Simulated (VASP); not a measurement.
# Ge (Cmcm) in VASP: elastic constants with LDA

Aim: the elastic constants of Ge with LDA.

Everything below comes from runs of VASP 6.6.1. Logs are shortened: lines on timing, memory, paths and dates and some standing lists are left out, and cuts for length are marked.

**1. The cell of the first run**

Symmetry: Cmcm, No. 63, orthorhombic system. Conventional cell: a = 2.976 Å, b = 5.189 Å, c = 4.728 Å, α = 90.00°, β = 90.00°, γ = 90.00°. Within 3.9 Å of Ge (site symmetry m2m) lie 12 Ge at 2.92 to 2.99 Å.

This isn't the form of Ge at room conditions, which is diamond.

**2. Elastic constants, LDA**

File INCAR:

```
SYSTEM = Ge
PREC = Accurate ; ENCUT = 600
EDIFF = 1E-8 ; ISMEAR = -1
SIGMA = 0.05 ; LREAL = .False.
LASPH = .True. ; NELM = 80
ALGO = Normal ; ISIF = 3
LWAVE = .False. ; LCHARG = .False.
GGA = CA ; IBRION = 6
NFREE = 2 ; POTIM = 0.015
NSW = 1
```

File KPOINTS:

```
regular mesh
0
Gamma
  7 7 5
  0 0 0
```

File POSCAR:

```
Ge
1.0
    1.4880529250     -2.5946896100      0.0000000000
    1.4880529250      2.5946896100      0.0000000000
    0.0000000000      0.0000000000      4.7275957900
Ge
2
Direct
    0.3334466300      0.6665533700      0.2500000000
    0.6665533700      0.3334466300      0.7500000000
```

Potentials or basis: VASP PAW LDA potentials, release 64 (Ge_d).

On the command line:

```
> cat potpaw_LDA.64/Ge_d/POTCAR > POTCAR
> mpirun -np 1 vasp_std > vasp.out
```

OUTCAR:

```text
SYSTEM = Ge
   PREC = Accurate
   ENCUT = 600
   EDIFF = 1E-8
   ISMEAR = -1
   LREAL = .False.
   LASPH = .True.
   NELM = 80
   ISIF = 3
   GGA = CA
   IBRION = 6
   NFREE = 2
   POTIM = 0.015
   NSW = 1

 ion  position               nearest neighbor table
   1  0.333  0.667  0.250-
   2  0.667  0.333  0.750-

  LATTYP: Found a base centered orthorhombic cell.
 ALAT       =     2.9761058500
 B/A-ratio  =     1.7436809984
 C/A-ratio  =     1.5885173540

  Lattice vectors:

 A1 = (   1.4880529250,  -2.5946896100,   0.0000000000)
 A2 = (   1.4880529250,   2.5946896100,   0.0000000000)
 A3 = (   0.0000000000,   0.0000000000,   4.7275957900)

Analysis of symmetry for initial positions (statically):
=====================================================================
 Subroutine PRICEL returns:
 Original cell was already a primitive cell.

 Routine SETGRP: Setting up the symmetry group for a
 base centered orthorhombic supercell.

 Subroutine GETGRP returns: Found  8 space group operations
 (whereof  4 operations were pure point group operations)
 out of a pool of  8 trial point group operations.

The static configuration has the point symmetry C_2h.
 The point group associated with its full space group is D_2h.

Analysis of symmetry for dynamics (positions and initial velocities):
=====================================================================
 Subroutine PRICEL returns:
 Original cell was already a primitive cell.

 Routine SETGRP: Setting up the symmetry group for a
 base centered orthorhombic supercell.

 Subroutine GETGRP returns: Found  8 space group operations
 (whereof  4 operations were pure point group operations)
 out of a pool of  8 trial point group operations.

The dynamic configuration has the point symmetry C_2h.
 The point group associated with its full space group is D_2h.

 Subroutine INISYM returns: Found  8 space group operations
 (whereof  4 operations are pure point group operations),
 and found     1 'primitive' translations

----------------------------------------------------------------------------------------

                                     Primitive cell

  volume of cell :      36.5068

  direct lattice vectors                    reciprocal lattice vectors
     1.488052925 -2.594689610  0.000000000     0.336009554 -0.192701277  0.000000000
     1.488052925  2.594689610  0.000000000     0.336009554  0.192701277  0.000000000
     0.000000000  0.000000000  4.727595790     0.000000000  0.000000000  0.211524006

  length of vectors
     2.991106096  2.991106096  4.727595790     0.387345069  0.387345069  0.211524006

  position of ions in fractional coordinates (direct lattice)
     0.333446630  0.666553370  0.250000000
     0.666553370  0.333446630  0.750000000

  ion indices of the primitive-cell ions
   primitive index   ion index
                 1           1
                 2           2

----------------------------------------------------------------------------------------

 KPOINTS: regular mesh

Automatic generation of k-mesh.
 Grid dimensions read from file:
 generate k-points for:    7    7    5
[... 109 lines left out ...]
  ---------------------------------------------------
  free energy    TOTEN  =        -9.72848185 eV

  energy without entropy =       -9.72194916  energy(sigma->0) =       -9.72521550

------------------------ aborting loop because EDIFF is reached ----------------------------------------

  FORCE on cell =-STRESS in cart. coord.  units (eV):
  Direction    XX          YY          ZZ          XY          YZ          ZX
  --------------------------------------------------------------------------------------
  -------------------------------------------------------------------------------------
  Total       -0.2504478     -0.3456146     -0.1976483      0.0000000     -0.0000000      0.0000000
  in kB      -10.9914175    -15.1680073     -8.6742043      0.0000000     -0.0000000      0.0000000
  external PRESSURE =     -11.6112097 kB  Pullay stress =       0.0000000 kB
[... 89 lines left out ...]
  FREE ENERGIE OF THE ION-ELECTRON SYSTEM (eV)
  ---------------------------------------------------
  free  energy   TOTEN  =        -9.7296667074 eV

  energy  without entropy=       -9.7233292239  energy(sigma->0) =       -9.72649797

[... ionic steps 4 to 16 ...]

--------------------------------------- Ionic step       17  -------------------------------------------

 number of electron      27.9999995 magnetization

------------------------ aborting loop because EDIFF is reached ----------------------------------------
[... 67 lines left out ...]
--------------------------------------- Ionic step       19  -------------------------------------------

 number of electron      28.0000003 magnetization

 Free energy of the ion-electron system (eV)
  ---------------------------------------------------
  ext. energy  EPLUGINS =         0.00000000
  ---------------------------------------------------
  free energy    TOTEN  =        -9.72817964 eV

  energy without entropy =       -9.72167322  energy(sigma->0) =       -9.72492643

 E-fermi :   6.8504     XC(G=0): -11.7458

 val. band max:        6.8379041018   @ k =   0.4286   0.1429   0.0000
 cond. band min:       6.8977129823   @ k =   0.4286   0.4286   0.0000
 fundamental gap:      0.0598088805
 Fermi energy:         6.8503538152

 k-point     1 :       0.0000    0.0000    0.0000
  band No.  band energies     occupation
      1     -17.9575      2.00000
      2     -17.9457      2.00000
      3     -17.9455      2.00000
      4     -17.9419      2.00000
      5     -17.9367      2.00000
      6     -17.9335      2.00000
[... 481 lines left out ...]
      5     -17.9161      2.00000
      6     -17.8947      2.00000
[... 10 lines left out ...]
     17      10.6915      0.00000
     18      12.6767      0.00000

 [... further k-points ...]

------------------------ aborting loop because EDIFF is reached ----------------------------------------

  FORCE on cell =-STRESS in cart. coord.  units (eV):
  Direction    XX          YY          ZZ          XY          YZ          ZX
  --------------------------------------------------------------------------------------
  -------------------------------------------------------------------------------------
  Total       -0.2435483     -0.3397738     -0.1957290      0.0000000      0.0018039      0.0000000
  in kB      -10.6886188    -14.9116701     -8.5899704      0.0000000      0.0791688      0.0000000
  external PRESSURE =     -11.3967531 kB  Pullay stress =       0.0000000 kB
[... 17 lines left out ...]
  FREE ENERGIE OF THE ION-ELECTRON SYSTEM (eV)
  ---------------------------------------------------
  free  energy   TOTEN  =        -9.7281796448 eV

  energy  without entropy=       -9.7216732213  energy(sigma->0) =       -9.72492643

 INTERNAL STRAIN TENSORS FROM STRAINED CELLS
 ============================================

 INTERNAL STRAIN TENSOR FOR ION    1 for displacements in x,y,z  (eV/Angst):
          X           Y           Z          XY          YZ          ZX
  --------------------------------------------------------------------------------
  x     0.00000     0.00000     0.00000     0.30547     0.00000     0.00000
  y     0.65597    -0.38969    -0.14195    -0.00022    -0.00008     0.00013
  z     0.00000    -0.00000    -0.00000     0.00000     0.08449     0.00000

 INTERNAL STRAIN TENSORS FROM DISPLACED ATOMS
 ============================================

 INTERNAL STRAIN TENSOR FOR ION    1 for displacements in x,y,z  (eV/Angst):
          X           Y           Z          XY          YZ          ZX
  --------------------------------------------------------------------------------
  x     0.00000     0.00000     0.00000     0.27164     0.00000     0.00000
  y     0.18556    -0.71479    -0.51120     0.00000     0.00000     0.00000
  z     0.00000     0.00000     0.00000     0.00000    -0.11898     0.00000

 INTERNAL STRAIN TENSOR FOR ION    2 for displacements in x,y,z  (eV/Angst):
          X           Y           Z          XY          YZ          ZX
  --------------------------------------------------------------------------------
  x     0.00000     0.00000     0.00000    -0.27164     0.00000     0.00000
  y    -0.18556     0.71479     0.51120     0.00000     0.00000     0.00000
  z     0.00000    -0.00000     0.00000     0.00000     0.11898     0.00000

 Eigenvectors and eigenvalues of the dynamical matrix
 ----------------------------------------------------

   1 f  =    4.294292 THz    26.981835 2PiTHz  143.242179 cm-1    17.759759 meV
             X         Y         Z           dx          dy          dz
      1.488053  0.864309  1.181899     0.000000    0.000000   -0.707107
      1.488053 -0.864309  3.545697     0.000000    0.000000    0.707107
[... 16 lines left out ...]
   5 f  =    0.000000 THz     0.000000 2PiTHz    0.000000 cm-1     0.000000 meV
             X         Y         Z           dx          dy          dz
      1.488053  0.864309  1.181899     0.000000    0.000000    0.707107
      1.488053 -0.864309  3.545697     0.000000    0.000000    0.707107

   6 f/i=    0.000000 THz     0.000000 2PiTHz    0.000000 cm-1     0.000000 meV
             X         Y         Z           dx          dy          dz
      1.488053  0.864309  1.181899     0.707107    0.000000    0.000000
      1.488053 -0.864309  3.545697     0.707107    0.000000    0.000000

--------------------------------------------------------------------------------------------------------

 ELASTIC MODULI CONTR FROM IONIC RELAXATION (kBar)
 Direction    XX          YY          ZZ          XY          YZ          ZX
 --------------------------------------------------------------------------------
 XX          -4.6039     17.7347     12.6834      0.0000      0.0000      0.0000
 YY          17.7347    -68.3157    -48.8575      0.0000     -0.0000      0.0000
 ZZ          12.6834    -48.8575    -34.9415      0.0000     -0.0000      0.0000
 XY           0.0000      0.0000      0.0000    -11.5404      0.0000      0.0000
 YZ           0.0000     -0.0000     -0.0000      0.0000     -0.2268      0.0000
 ZX           0.0000      0.0000      0.0000      0.0000      0.0000      0.0000
 --------------------------------------------------------------------------------

 TOTAL ELASTIC MODULI (kBar)
 Direction    XX          YY          ZZ          XY          YZ          ZX
 --------------------------------------------------------------------------------
 XX        1073.9895    723.8328    569.4852      0.0000      0.0000      0.0000
 YY         723.8328   1249.8240    293.6867      0.0000     -0.0000      0.0000
 ZZ         569.4852    293.6867    966.7352      0.0000     -0.0000      0.0000
 XY           0.0000      0.0000      0.0000    355.2457      0.0000      0.0000
 YZ           0.0000     -0.0000     -0.0000      0.0000    214.5779      0.0000
 ZX           0.0000      0.0000      0.0000      0.0000      0.0000    116.0932
 --------------------------------------------------------------------------------
```

Wall time 2.9 min (1 thread of Intel Xeon 6975P-C (Granite Rapids), shared host); peak memory 0.24 GiB.

What came out:

- Voigt bulk modulus: 71 GPa
- Highest phonon frequency at Γ: 143 cm⁻¹

Phonon frequencies in cm⁻¹ (negative: imaginary):
| q point | frequencies |
| --- | --- |
| (0.000, 0.000, 0.000) | 0 0 0 46 50 143 |

Elastic tensor in Voigt notation (GPa, in the Cartesian axes of the cell as first typed):
```
106  71  56   0   0   0
 71 123  28   0   0   0
 56  28  96   0   0   0
  0   0   0  21   0   0
  0   0   0   0  12   0
  0   0   0   0   0  36
```

Clamped-ion elastic tensor (GPa):
```
107  69  55   0   0   0
 69 130  33   0   0   0
 55  33  99   0   0   0
  0   0   0  21   0   0
  0   0   0   0  12   0
  0   0   0   0   0  37
```

Note on the elastic constants: the pressures along x, y and z are −1.1, −1.5 and −0.87 GPa, from the first "in kB" line of OUTCAR. With IBRION = 6, VASP's tables follow a convention in which the nine constants of the upper-left block (C11, C12, …, C33) lack the cell's pressure, while stability, moduli and sound speeds follow from the slopes of stress against strain, which include it. So each of those nine had the mean of the pressures along its two axes added, and the others, such as C44, are unchanged. For a stress that isn't hydrostatic this is approximate, and the constants may still be off by about 0.65 GPa. That makes C11 106 GPa in place of 107, and the Voigt bulk modulus 71 GPa in place of 72. The table in the OUTCAR excerpt is as VASP printed it.

Caveat: the cell is under stress, which shifts elastic constants.
